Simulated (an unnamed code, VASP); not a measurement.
# Na2S in VASP and in the unnamed code

Contents of INCAR:

```
SYSTEM = Na2S
PREC = Accurate
ENCUT = 500
EDIFF = 1E-6
ISMEAR = 0
SIGMA = 0.05
LREAL = .False.
LASPH = .True.
NELM = 120
ALGO = Normal
ISIF = 2
LWAVE = .False.
LCHARG = .False.
GGA = PE
IVDW = 12
NBANDS = 17
GGA_COMPAT = .False.
```

KPOINTS

```
regular mesh
0
Gamma
  6 6 6
  0 0 0
```

File POSCAR:

```
Na2S
1.0
    0.0000000000      3.1628399678      3.1628399678
    3.1628399678      0.0000000000      3.1628399678
    3.1628399678      3.1628399678      0.0000000000
S Na
1 2
Direct
    0.0000000000      0.0000000000      0.0000000000
    0.2500000000      0.2500000000      0.2500000000
    0.7500000000      0.7500000000      0.7500000000
```

Input for the unnamed code:

```yaml
crystal:
  lattice:
    - [0.0, 3.1628399678, 3.1628399678]
    - [3.1628399678, 0.0, 3.1628399678]
    - [3.1628399678, 3.1628399678, 0.0]
  atoms:
    - { symbol: S, position: [0.0, 0.0, 0.0] }
    - { symbol: Na, position: [0.25, 0.25, 0.25] }
    - { symbol: Na, position: [0.75, 0.75, 0.75] }
basis:
  ecutwfc: 420
kpoints:
  mp_grid: { grid: [6, 6, 6] }
hamiltonian:
  xc: pbe
  dispersion: d3bj
scf:
  occupations: { method: gaussian, width: 0.05 }
output:
  forces: true
  stress: true
  eigenvalues: true
```

Alike in both runs: task single point; functional PBE; dispersion D3(BJ); k mesh 6 × 6 × 6; occupations gaussian, width 0.05 eV; no spin polarisation.

```csv
,VASP,unnamed code
version,VASP 6.6.1,unnamed code
potentials or method,"VASP PAW PBE potentials, release 64 (S, Na_pv)","scalar-relativistic, plane waves, PAW"
plane-wave cutoff (eV),500,420
valence electrons in the cell,20,24
```

The unnamed code gave:

| Item | Value |
| --- | --- |
| gap on the k mesh at the Fermi level (eV) | 2.84 |
| least direct gap on the mesh (eV) | 2.84 |
| pressure (GPa) | 1.9 |

Q: What did VASP give for the same quantities?

A: gap on the k mesh at the Fermi level (eV): 2.83; least direct gap on the mesh (eV): 2.83; pressure (GPa): 2.0.

VASP's potentials hold 20 valence electrons a cell and the unnamed code's 24, so a difference there can come from the potentials and not from the codes.

Time and hardware:

|  | VASP | unnamed code |
| --- | --- | --- |
| wall time | not given | 2.1 s |
| run on | 1 core | 1 thread |
| processor | Intel Xeon 8259CL | Arm Neoverse N1 |
| launch command | `mpirun -np 1 vasp_std > vasp.out` | `dft run input.yaml --threads 1 --pin off --max-ram 2560MiB --backend cpu --events-out ev --progress --plain --runs-dir out` |

Each time is that of a single run on a shared host, so it is rough. A time includes anything else that the run computed. The unnamed code was a development build. These times show the scale of the cost.
